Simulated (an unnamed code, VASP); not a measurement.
One calculation of MgTi2N3, two programs

```
CELL_PARAMETERS angstrom
3.00990 0.00000 0.00000
-1.50495 2.60665 0.00000
0.00000 0.00000 7.49025
ATOMIC_POSITIONS crystal
Mg 0.00000 0.00000 0.50000
Ti 0.33333 0.66667 0.16607
Ti 0.66667 0.33333 0.83393
N 0.33333 0.66667 0.68088
N 0.66667 0.33333 0.31912
N 0.00000 0.00000 0.00000
```

Change from the starting cell: species swapped into the NaFe2O3 type (P-3m1, No. 164).

Alike in both runs: functional PBE; k mesh 12 × 12 × 4; occupations gaussian, width 0.1 eV; no spin polarisation.

The unnamed code relaxed the structure, and its values are those at the end. VASP's run is a single point on that final structure, the one shown.

```csv
,VASP,unnamed code
version,VASP 6.6.1,unnamed code
potentials or method,"VASP PAW PBE potentials, release 64 (Mg, Ti_sv, N)","scalar-relativistic, plane waves, PAW"
plane-wave cutoff (eV),520,420
valence electrons in the cell,41,49
```

```tsv
	VASP	unnamed code	unnamed code less VASP
gap on the k mesh at the Fermi level (eV)	none	none	-
pressure (GPa)	0.1	0.0	-0.07
rms of the force components (eV/Å)	0.018	0.002	-0.0166
```

A gap of «none» marks a metal or a gap that the smearing closes. VASP's potentials hold 41 valence electrons a cell and the unnamed code's 49, so a difference there can come from the potentials and not from the codes.

How long it took:

|  | unnamed code | VASP |
| --- | --- | --- |
| wall time | 29 s | not given |
| run on | 1 thread | 1 core |
| processor | AMD EPYC 7R43 (Zen 3) | Intel Xeon 6975P-C (Granite Rapids) |
| launch command | `dft run input.yaml --threads 1 --pin off --max-ram 2560MiB --backend cpu --events-out ev --progress --plain --runs-dir out` | `mpirun -np 1 vasp_std > vasp.out` |

Each run was timed once on a shared host, so it is rough. The unnamed code's time covers its whole relaxation, of 5 steps. The unnamed code was a development build. These times show the scale of the cost.
